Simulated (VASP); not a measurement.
# Cu12Si in VASP: further runs

Runs on Cu12Si. Level: PBE+D3(BJ). Tasks: single point.

Program: VASP 6.6.1. These are calculated values, not measurements. Logs are shortened: lines on timing, memory, paths and dates and some standing lists are left out, and cuts for length are marked.

### Step 1. The cell of the first run

The cell holds a slab with vacuum, 13 atoms: a = 5.038 Å, b = 5.038 Å, c = 21.121 Å, α = 90.00°, β = 90.00°, γ = 120.00°.

### Step 2. Single point, PBE+D3(BJ)

The input, INCAR:

```
PREC = Accurate
ENCUT = 520
EDIFF = 1E-7
ISMEAR = 0
SIGMA = 0.1
LREAL = F
LASPH = T
NELM = 60
ALGO = Normal
ISIF = 2
LWAVE = F
LCHARG = T
LDIPOL = T
IDIPOL = 3
DIPOL = 0.5 0.5 0.305
GGA = PE
IVDW = 12
LELF = T
LVHAR = T
LVACPOTAV = T
NBANDS = 80
```

The input, KPOINTS:

```
Automatic mesh
0
Gamma
  6 6 1
```

The input, POSCAR:

```
Cu12Si
1.0
    5.0378287988      0.0000000000      0.0000000000
   -2.5189143994      4.3628877197      0.0000000000
    0.0000000000      0.0000000000     21.1210738952
Cu Si
12 1
Direct
    0.3333333333      0.1666666667      0.1893843097
    0.3333333333      0.6666666667      0.1893843097
    0.8333333333      0.1666666667      0.1893843097
    0.8333333333      0.6666666667      0.1893843097
    0.1666666667      0.3333333333      0.2869418959
    0.1666666667      0.8333333333      0.2869418959
    0.6666666667      0.3333333333      0.2869418959
    0.6666666667      0.8333333333      0.2869418959
    0.0000000000      0.0000000000      0.3845009934
    0.0000000000      0.5000000000      0.3845009934
    0.5000000000      0.0000000000      0.3845009934
    0.5000000000      0.5000000000      0.3845009934
    0.0000000000      0.0000000000      0.5265392257
```

Potentials or basis: VASP PAW PBE potentials, release 64 (Cu, Si).

The run is started by

```bash
> cat potpaw_PBE.64/Cu/POTCAR potpaw_PBE.64/Si/POTCAR > POTCAR
> mpirun -np 1 vasp_std > vasp.out
```

OUTCAR:

```text
PREC = Accurate
   ENCUT = 520
   EDIFF = 1E-7
   ISMEAR = 0
   LREAL = F
   LASPH = T
   NELM = 60
   ISIF = 2
   GGA = PE
   IVDW = 12
 IVDW          = 12

 ion  position               nearest neighbor table
   1  0.333  0.167  0.189-   3 2.52   3 2.52   4 2.52   2 2.52   2 2.52   4 2.52   5 2.52   7 2.52
                             6 2.52
   2  0.333  0.667  0.189-   4 2.52   4 2.52   1 2.52   1 2.52   3 2.52   3 2.52   6 2.52   8 2.52
                             5 2.52
   3  0.833  0.167  0.189-   1 2.52   1 2.52   4 2.52   4 2.52   2 2.52   2 2.52   7 2.52   5 2.52
                             8 2.52
   4  0.833  0.667  0.189-   2 2.52   2 2.52   3 2.52   3 2.52   1 2.52   1 2.52   8 2.52   6 2.52
                             7 2.52
   5  0.167  0.333  0.287-   7 2.52   7 2.52   8 2.52   6 2.52   6 2.52   8 2.52   1 2.52   3 2.52
                             2 2.52  12 2.52   9 2.52  10 2.52
   6  0.167  0.833  0.287-   8 2.52   8 2.52   5 2.52   5 2.52   7 2.52   7 2.52   2 2.52   4 2.52
                             1 2.52  11 2.52  10 2.52   9 2.52
   7  0.667  0.333  0.287-   5 2.52   5 2.52   8 2.52   8 2.52   6 2.52   6 2.52   3 2.52   1 2.52
                             4 2.52  10 2.52  11 2.52  12 2.52
   8  0.667  0.833  0.287-   6 2.52   6 2.52   7 2.52   7 2.52   5 2.52   5 2.52   4 2.52   2 2.52
                             3 2.52   9 2.52  12 2.52  11 2.52
   9  0.000  0.000  0.385-  11 2.52  11 2.52  12 2.52  10 2.52  10 2.52  12 2.52   8 2.52   5 2.52
                             6 2.52
  10  0.000  0.500  0.385-  12 2.52  12 2.52   9 2.52   9 2.52  11 2.52  11 2.52   7 2.52   6 2.52
                             5 2.52
  11  0.500  0.000  0.385-   9 2.52   9 2.52  12 2.52  12 2.52  10 2.52  10 2.52   6 2.52   7 2.52
                             8 2.52
  12  0.500  0.500  0.385-  10 2.52  10 2.52  11 2.52  11 2.52   9 2.52   9 2.52   5 2.52   8 2.52
                             7 2.52
  13  0.000  0.000  0.527-

  LATTYP: Found a hexagonal cell.
 ALAT       =     5.0378287988
 C/A-ratio  =     4.1924953663

  Lattice vectors:

 A1 = (   5.0378287988,   0.0000000000,   0.0000000000)
 A2 = (  -2.5189143994,   4.3628877197,   0.0000000000)
 A3 = (   0.0000000000,   0.0000000000,  21.1210738952)

Analysis of symmetry for initial positions (statically):
=====================================================================
 Subroutine PRICEL returns:
 Original cell was already a primitive cell.

 Routine SETGRP: Setting up the symmetry group for a
 hexagonal supercell.

 Subroutine GETGRP returns: Found  6 space group operations
 (whereof  6 operations were pure point group operations)
 out of a pool of 24 trial point group operations.

The static configuration has the point symmetry C_3v.

Analysis of symmetry for dynamics (positions and initial velocities):
=====================================================================
 Subroutine PRICEL returns:
 Original cell was already a primitive cell.

 Routine SETGRP: Setting up the symmetry group for a
 hexagonal supercell.

 Subroutine GETGRP returns: Found  6 space group operations
 (whereof  6 operations were pure point group operations)
 out of a pool of 24 trial point group operations.

The dynamic configuration has the point symmetry C_3v.

 Subroutine INISYM returns: Found  6 space group operations
 (whereof  6 operations are pure point group operations),
 and found     1 'primitive' translations

----------------------------------------------------------------------------------------

                                     Primitive cell

  volume of cell :     464.2303

  direct lattice vectors                    reciprocal lattice vectors
     5.037828799  0.000000000  0.000000000     0.198498210  0.114602995  0.000000000
    -2.518914399  4.362887720  0.000000000     0.000000000  0.229205990  0.000000000
     0.000000000  0.000000000 21.121073895     0.000000000  0.000000000  0.047346077

  length of vectors
     5.037828799  5.037828799 21.121073895     0.229205990  0.229205990  0.047346077

  position of ions in fractional coordinates (direct lattice)
     0.333333333  0.166666667  0.189384310
     0.333333333  0.666666667  0.189384310
     0.833333333  0.166666667  0.189384310
     0.833333333  0.666666667  0.189384310
[... 40 lines left out ...]

  Length of vectors
     0.038200998  0.038200998  0.047346077

  Shift w.r.t. Gamma in fractional coordinates (k-lattice)
     0.000000000  0.000000000  0.000000000

 Subroutine IBZKPT returns following result:
 ===========================================

 Found      7 irreducible k-points:

 Following reciprocal coordinates:
            Coordinates               Weight
  0.000000  0.000000  0.000000      1.000000
  0.166667  0.000000  0.000000      6.000000
  0.333333  0.000000  0.000000      6.000000
  0.500000 -0.000000  0.000000      3.000000
  0.166667  0.166667  0.000000      6.000000
  0.333333  0.166667  0.000000     12.000000
  0.333333  0.333333  0.000000      2.000000
   k-points           NKPTS =      7   k-points in BZ     NKDIM =      7   number of bands    NBANDS=     80
   number of dos      NEDOS =    301   number of ions     NIONS =     13
   total plane-waves  NPLWV = 256000
   dimension x,y,z NGX =    40 NGY =   40 NGZ =  160
   dimension x,y,z NGXF=    80 NGYF=   80 NGZF=  320
   ions per type =              12   1
   NGX,Y,Z   is equivalent  to a cutoff of  13.20, 13.20, 12.59 a.u.
   NGXF,Y,Z  is equivalent  to a cutoff of  26.40, 26.40, 25.19 a.u.
 SYSTEM =  unknown system
   PREC   = accura    normal or accurate (medium, high low for compatibility)
   ISTART =      0    job   : 0-new  1-cont  2-samecut
   ICHARG =      2    charge: 1-file 2-atom 10-const
   ISPIN  =      1    spin polarized calculation?
   LNONCOLLINEAR =      F non collinear calculations
   LSORBIT =      F    spin-orbit coupling
   LASPH  =      T    aspherical Exc in radial PAW
   ENCUT  =  520.0 eV  38.22 Ry    6.18 a.u.   9.37  9.37 39.27*2*pi/ulx,y,z
   NELM   =     60;   NELMIN=  2; NELMDL= -5     # of ELM steps
   EDIFF  = 0.1E-06   stopping-criterion for ELM
   LREAL  =      F    real-space projection
   EDIFFG = 0.1E-05   stopping-criterion for IOM
   NSW    =      0    number of steps for IOM
   IBRION =     -1    ionic relax: 0-MD 1-quasi-New 2-CG
   NFREE  =      0    steps in history (QN), initial steepest desc. (CG)
   ISIF   =      2    stress and relaxation
   ISYM   =      2    0-nonsym 1-usesym 2-fastsym
   POTIM  = 0.5000    time-step for ionic-motion
   TEBEG  =    0.0;   TEEND  =   0.0 temperature during run
   PSTRESS=    0.0 pullay stress
   NELECT =     136.0000    total number of electrons
   NUPDOWN=      -1.0000    fix difference up-down
   EMIN   =  10.00;   EMAX   =-10.00  energy-range for DOS
   EFERMI =   0.00;   METHOD = LEGACY
   ISMEAR =     0;   SIGMA  =   0.10  broadening in eV -4-tet -1-fermi 0-gaus
   EFERMI_NEDOS =   21; number of points for ismear=-14 and -15
   IALGO  =     38    algorithm
   IMIX   =      4    mixing-type and parameters
     AMIX     =   0.40;   BMIX     =  1.00
     AMIX_MAG =   1.60;   BMIX_MAG =  1.00
  volume/ion in A,a.u.               =      35.71       240.98
  Fermi-wavevector in a.u.,A,eV,Ry     =   1.087285  2.054670 16.084648  1.182188
  Thomas-Fermi vector in A             =   2.223441
   LORBIT       =      0    0 simple, 1 ext, 2 COOP (PROOUT), +10 PAW based schemes
   GGA     = PE    functional components
   LHFCALC =     F    Hartree Fock is set to
   AEXX    =    0.0000 exact exchange contribution
   IVDW    =    12    specifies the selected vdW correction
   LEPSILON=     F    determine dielectric tensor
   LRPA    =     F    only Hartree local field effects (RPA)
 non-spin polarized calculation
 Gauss-broadening in eV      SIGMA  =   0.10
  energy-cutoff  :      520.00
  volume of cell :      464.23
 maximum number of plane-waves:     12559
 NGX is ok and might be reduce to    40

 dipolmoment           0.000000      0.000000      0.000711 electrons x Angstroem

 number of electron     136.0000037 magnetization

 dipolmoment           0.000000      0.000000     -0.060002 electrons x Angstroem

 Free energy of the ion-electron system (eV)
  ---------------------------------------------------
  ext. energy  EPLUGINS =         0.00000000
  ---------------------------------------------------
  free energy    TOTEN  =       -43.36733863 eV

  energy without entropy =      -43.28648723  energy(sigma->0) =      -43.32691293

 E-fermi :  -0.4104     XC(G=0):  -5.4277

 val. band max:       -0.4115886362   @ k =   0.1667   0.0000   0.0000
 cond. band min:      -0.3894116256   @ k =   0.3333   0.0000   0.0000
 fundamental gap:      0.0221770106
 Fermi energy:        -0.4104190258

 k-point     1 :       0.0000    0.0000    0.0000
  band No.  band energies     occupation
      1      -9.2796      2.00000
      2      -7.4665      2.00000
      3      -6.8894      2.00000
      4      -5.7209      2.00000
      5      -5.3311      2.00000
      6      -5.3311      2.00000
[... 570 lines left out ...]
     79       4.0370      0.00000
     80       4.5170      0.00000

------------------------ aborting loop because EDIFF is reached ----------------------------------------

 Edisp (eV)   -5.18603

 E8    (eV) :    -2.3128

  FORCE on cell =-STRESS in cart. coord.  units (eV):
  Direction    XX          YY          ZZ          XY          YZ          ZX
  --------------------------------------------------------------------------------------
  -------------------------------------------------------------------------------------
  Total      -4.97736    -4.97736    -4.92602     0.00000     0.00000     0.00000
  in kB     -17.17816   -17.17816   -17.00096     0.00000     0.00000     0.00000
  external pressure =      -17.12 kB  Pullay stress =        0.00 kB

 VOLUME and BASIS-vectors are now :
 -----------------------------------------------------------------------------
  energy-cutoff  :      520.00
  volume of cell :      464.23
      direct lattice vectors                 reciprocal lattice vectors
     5.037828799  0.000000000  0.000000000     0.198498210  0.114602995  0.000000000
    -2.518914399  4.362887720  0.000000000     0.000000000  0.229205990  0.000000000
     0.000000000  0.000000000 21.121073895     0.000000000  0.000000000  0.047346077

 POSITION                                       TOTAL-FORCE (eV/Angst)
 -----------------------------------------------------------------------------------
      1.25946      0.72715      4.00000        -0.019473     -0.011243     -0.100245
     -0.00000      2.90859      4.00000         0.000000     -0.000000     -0.094505
      3.77837      0.72715      4.00000         0.019473     -0.011243     -0.100245
      2.51891      2.90859      4.00000         0.000000      0.022485     -0.100245
      0.00000      1.45430      6.06052         0.000000      0.021445      0.027662
     -1.25946      3.63574      6.06052         0.018572     -0.010722      0.027662
      2.51891      1.45430      6.06052         0.000000     -0.000000      0.028902
      1.25946      3.63574      6.06052        -0.018572     -0.010722      0.027662
      0.00000      0.00000      8.12107         0.000000     -0.000000      1.049623
     -1.25946      2.18144      8.12107         0.002536      0.001464      0.434760
      2.51891      0.00000      8.12107         0.000000     -0.002928      0.434760
      1.25946      2.18144      8.12107        -0.002536      0.001464      0.434760
      0.00000      0.00000     11.12107         0.000000     -0.000000     -2.070552
 -----------------------------------------------------------------------------------
    total drift:                               -0.000000     -0.000003      0.003426

  FREE ENERGIE OF THE ION-ELECTRON SYSTEM (eV)
  ---------------------------------------------------
  free  energy   TOTEN  =       -48.5533694033 eV

  energy  without entropy=      -48.4725180056  energy(sigma->0) =      -48.51294370

 vacuum level on the upper side and lower side of the slab         3.984         4.479
```

Run time: 12 min. Hardware: 1 thread of AMD EPYC 9R14 (Zen 4), shared host; peak memory 0.58 GiB.

Results:

```yaml
Free_energy: -48.5534 eV
Largest_force: 2.071 eV/Å
Band_gap_on_the_k_mesh: zero (bands 68 and 69 overlap by 0.13 eV)
Dispersion_energy_per_atom: -0.399 eV
```

Forces on the atoms (eV/Å):
```
Cu  -0.019 -0.011 -0.100
Cu   0.000  0.000 -0.095
Cu   0.019 -0.011 -0.100
Cu   0.000  0.022 -0.100
Cu   0.000  0.021  0.028
Cu   0.019 -0.011  0.028
Cu   0.000  0.000  0.029
Cu  -0.019 -0.011  0.028
Cu   0.000  0.000  1.050
Cu   0.003  0.001  0.435
Cu   0.000 -0.003  0.435
Cu  -0.003  0.001  0.435
Si   0.000  0.000 -2.071
```

### Step 3. Single point, PBE+D3(BJ)

The input, INCAR:

```
SYSTEM = Cu12Si
ALGO = Normal
DIPOL = 0.5 0.5 0.305
EDIFF = 1E-6
ENCUT = 520
GGA = PE
IDIPOL = 3
ISIF = 2
ISMEAR = 0
IVDW = 12
LASPH = .True.
LCHARG = .False.
LDIPOL = .True.
LREAL = .False.
LWAVE = .False.
NBANDS = 80
NELM = 60
PREC = Accurate
SIGMA = 0.1
```

The input, KPOINTS:

```
k-points
0
Gamma
  6 6 1
  0 0 0
```

POSCAR: that of step 2 with these lines changed.

```diff
@@ -20,2 +20,2 @@
     0.5000000000      0.5000000000      0.3845009934
-    0.0000000000      0.0000000000      0.5265392257
+    0.1666666667      0.3333333333      0.5265392257
```

Potentials or basis: VASP PAW PBE potentials, release 64 (Cu, Si).

The run is started by

```bash
> cat potpaw_PBE.64/Cu/POTCAR potpaw_PBE.64/Si/POTCAR > POTCAR
> mpirun -np 1 vasp_std > vasp.out
```

Run time: 9.4 min. Hardware: 1 thread of AMD EPYC 9R14 (Zen 4), shared host; peak memory 0.58 GiB.

Results (log left out):

```
Free energy                : -48.5400 eV
Largest force              : 2.071 eV/Å
Band gap on the k mesh     : zero (bands 68 and 69 overlap by 0.15 eV)
Dispersion energy per atom : -0.399 eV
```

Forces on the atoms (eV/Å):
```
Cu  -0.028  0.016 -0.086
Cu   0.000 -0.033 -0.086
Cu   0.028  0.016 -0.086
Cu   0.000  0.000 -0.137
Cu   0.000  0.000 -0.059
Cu  -0.008 -0.005  0.057
Cu   0.000  0.009  0.057
Cu   0.008 -0.005  0.057
Cu   0.000  0.146  0.656
Cu   0.127 -0.073  0.656
Cu   0.000  0.000  0.386
Cu  -0.127 -0.073  0.656
Si   0.000  0.000 -2.071
```

Levels at points of the mesh, in eV from the Fermi level:
```tsv
k point	band 65	band 66	band 67	band 68	band 69	band 70
(0.00, 0.00, 0.00)	-0.56	0.03	0.04	0.04	0.78	0.78
(0.50, 0.00, 0.00)	-1.52	-0.52	-0.21	0.03	0.07	0.49
```

(Continued in part 2 of 2.)

The gap in the log of VASP goes by the Fermi energy; the results here count the filled bands.